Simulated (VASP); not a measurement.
Here is a VASP 6.6.1 calculation.

File INCAR:

```
ALGO     = Normal         # electronic algorithm
EDIFF    = 1E-7           # SCF threshold, eV
ENCUT    = 520            # plane-wave cutoff, eV
GGA      = PE             # functional
ISIF     = 2              # what is computed and relaxed
ISMEAR   = -1             # smearing method
ISPIN    = 2              # spin polarisation
LASPH    = True           # aspherical terms in the spheres
LCHARG   = False          # write CHGCAR
LMAXMIX  = 4              # l up to which the mixer works
LORBIT   = 11             # projections on sites
LREAL    = False          # projectors in reciprocal space
LWAVE    = False          # write WAVECAR
MAGMOM   = 2.93 0.25      # initial moments
NBANDS   = 20             # bands
NELM     = 150            # most SCF steps
NUPDOWN  = 2.8            # fixed moment
PREC     = Accurate       # precision mode
SIGMA    = 0.05           # smearing width, eV
```

KPOINTS

```
k-points
0
Gamma
  10 10 7
```

The input POSCAR:

```
FePt
1.0
    2.7235000000      0.0000000000      0.0000000000
    0.0000000000      2.7235000000      0.0000000000
    0.0000000000      0.0000000000      3.7200000000
Fe Pt
1 1
Direct
    0.0000000000      0.0000000000      0.0000000000
    0.5000000000      0.5000000000      0.5000000000
```

Potentials or basis: VASP PAW PBE potentials, release 64 (Fe, Pt).

Launch:

```console
$ cat potpaw_PBE.64/Fe/POTCAR potpaw_PBE.64/Pt/POTCAR > POTCAR
$ mpirun -np 1 vasp_std > vasp.out
```

Problem. What does it give for the pressure?

Solution. -0.4 GPa.

Stress tensor (GPa, compression positive):
```
-2.06  0.00  0.00
 0.00 -2.06  0.00
 0.00  0.00  2.88
```

Caveat: the total moment is fixed, so each spin has its own Fermi level and the state may be an excited one.

Timing: the PBE single point behind this (2 atoms in its input) needed 60 s of wall time on one MPI rank of Intel Xeon 8481C. The host was shared, so the time is rough.
